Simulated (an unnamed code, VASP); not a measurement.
# Two plane-wave programs on HfN

```
CELL_PARAMETERS angstrom
0.00000 2.15443 2.15443
2.15443 0.00000 2.15443
2.15443 2.15443 0.00000
ATOMIC_POSITIONS crystal
Hf 0.00000 0.00000 0.00000
N 0.50000 0.50000 0.50000
```

Alike in both runs: task relaxation of cell and atoms; functional PBE; k mesh 17 × 17 × 17; occupations fermi-dirac, width 0.08 eV; no spin polarisation.

|  | VASP | unnamed code |
| --- | --- | --- |
| version | VASP 6.6.1 | unnamed code |
| potentials or method | VASP PAW PBE potentials, release 64 (Hf_pv, N) | PAW with the unnamed code's default frozen-core files, scalar-relativistic |
| plane-wave cutoff (eV) | 600 | 420 |
| valence electrons in the cell | 15 | 31 |

The unnamed code gave:

| Property | Result |
| --- | --- |
| relaxed volume (Å³/atom) | 11.76 |
| relaxed cell length with the largest relative difference (Å) | 3.216 |

Task: Which values does VASP return?

Result: Relaxed volume (Å³/atom): 11.66; relaxed cell length with the largest relative difference (Å): 3.206.

VASP's potentials hold 15 valence electrons a cell and the unnamed code's 31, so a difference there can come from the potentials and not from the codes.

Spin-orbit coupling is off throughout. Noted on VASP's run: the volume moved by over 15 %.

Run times:

- unnamed code: 15 s of wall time on 2 threads of an Intel Xeon Platinum 8375C (Ice Lake), started by `dft run input.yaml --threads 2 --pin off --max-ram 4096MiB --backend cpu --events-out ev --progress --plain --runs-dir out`.

Each time is that of a single run on a shared host, so it is rough. The unnamed code's time covers its whole relaxation, of 8 steps. The unnamed code was a development build. These times show the scale of the cost.
